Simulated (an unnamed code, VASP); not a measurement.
**Two plane-wave programs on Hg**

```xyz
1
Lattice="1.7463 1.0082 2.1479 -1.7463 1.0082 2.1479 0.0000 -2.0165 2.1479" Properties=species:S:1:pos:R:3 pbc="T T T"
Hg   -1.7463    1.0082    2.1479
```

Alike in both runs: task single point; functional LDA; k mesh 11 × 11 × 11; occupations gaussian, width 1 eV; no spin polarisation.

|  | VASP | unnamed code |
| --- | --- | --- |
| version | VASP 6.6.1 | unnamed code |
| potentials or method | VASP PAW LDA potentials, release 64 (Hg), cutoff 520 eV | plane waves (420 eV) with PAW, scalar-relativistic |
| valence electrons in the cell | 12 | 20 |

The unnamed code gave:

- pressure (GPa): 0.0
- traceless stress, the component that is largest in VASP (GPa): -0.31

**Question.** Which values does VASP return?

**Answer.** Pressure (GPa): 0.8; traceless stress, the component that is largest in VASP (GPa): 0.02.

LDA's correlation is that of Perdew and Zunger in VASP and of Perdew and Wang (1992) in the unnamed code. VASP's potentials hold 12 valence electrons a cell and the unnamed code's 20, so a difference there can come from the potentials and not from the codes.

Spin-orbit coupling is off throughout.

Cost of the runs:

- unnamed code: 1 s of wall time on 2 threads of an Arm Neoverse V2, started by `dft run input.yaml --threads 2 --pin off --max-ram 5120MiB --backend cpu --events-out ev --progress --plain --runs-dir out`.

Each run was timed once on a host shared with other jobs, which can slow it. A time includes anything else that the run computed. The unnamed code was a development build. These times show the scale of the cost.
